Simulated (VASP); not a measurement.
A run of VASP 6.6.1:

Contents of INCAR:

```
ALGO = Normal
EDIFF = 1E-6
ENCUT = 500
GGA = PE
GGA_COMPAT = F
ISIF = 2
ISMEAR = 0
LASPH = T
LCHARG = F
LREAL = F
LWAVE = F
NBANDS = 28
NELM = 120
PREC = Accurate
SIGMA = 0.02
```

KPOINTS

```
k-points
0
Gamma
  6 6 4
```

The input POSCAR:

```
TePb
1.0
    4.7512552195      0.0000000000      0.0000000000
    0.0000000000      4.7512552195      0.0000000000
    0.0000000000      0.0000000000      6.5720999409
Pb Te
2 2
Direct
    0.0000000000      0.0000000000      0.0000000000
    0.5000000000      0.5000000000      0.5000000000
    0.5000000000      0.5000000000      0.0000000000
    0.0000000000      0.0000000000      0.5000000000
```

Potentials or basis: VASP PAW PBE potentials, release 64 (Pb_d, Te).

The run is started by

```bash
$ cat potpaw_PBE.64/Pb_d/POTCAR potpaw_PBE.64/Te/POTCAR > POTCAR
$ mpirun -np 1 vasp_std > vasp.out
```

Hardware: 1 thread of Intel Xeon 8259CL (shared host).

Task: Estimate the wall time of this run.

Result: Run time: 2.4 min on 1 thread of Intel Xeon 8259CL (shared host), peak memory 0.3 GiB. Counts: scf iterations 14, k points 30.
